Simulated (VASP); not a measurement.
Here is a VASP 6.6.1 calculation.

The input INCAR:

```
SYSTEM = LiCl
PREC     = Accurate       ! precision mode
ENCUT    = 750            ! plane-wave cutoff, eV
EDIFF    = 1E-6           ! SCF threshold, eV
ISMEAR   = 0              ! smearing method
SIGMA    = 0.1            ! smearing width, eV
LREAL    = .False.        ! projectors in reciprocal space
LASPH    = .True.         ! aspherical terms in the spheres
NELM     = 120            ! most SCF steps
ALGO     = Normal         ! electronic algorithm
ISIF     = 2              ! what is computed and relaxed
LWAVE    = .False.        ! write WAVECAR
LCHARG   = .False.        ! write CHGCAR
GGA      = PS             ! functional
NBANDS   = 12             ! bands
GGA_COMPAT= .False.
```

KPOINTS

```
regular mesh
0
Gamma
  6 6 6
  0 0 0
```

The input POSCAR:

```
LiCl
1.0
    0.0000000000      2.6944024430      2.6944024430
    2.6944024430      0.0000000000      2.6944024430
    2.6944024430      2.6944024430      0.0000000000
Li Cl
1 1
Direct
    0.0000000000      0.0000000000      0.0000000000
    0.5000000000      0.5000000000      0.5000000000
```

Potentials or basis: VASP PAW PBE potentials, release 64 (Li_sv, Cl).

Command:

```bash
$ cat potpaw_PBE.64/Li_sv/POTCAR potpaw_PBE.64/Cl/POTCAR > POTCAR
$ mpirun -np 1 vasp_std > vasp.out
```

Task: What does it give for the band gap on the k mesh?

Result: 5.39 eV, direct.

Task: Estimate the pressure.

Result: -4.4 GPa.

Caveat: the PAW data sets were made with another functional, which shifts forces and pressure a little. PBEsol gaps usually lie below the measured ones, often by a third to a half.

Run time: the PBEsol single point behind this (2 atoms in its input) took 13 s of wall time on one MPI rank of Intel Xeon Platinum 8259CL (Skylake/Cascade Lake). The host was shared, so the time is rough.
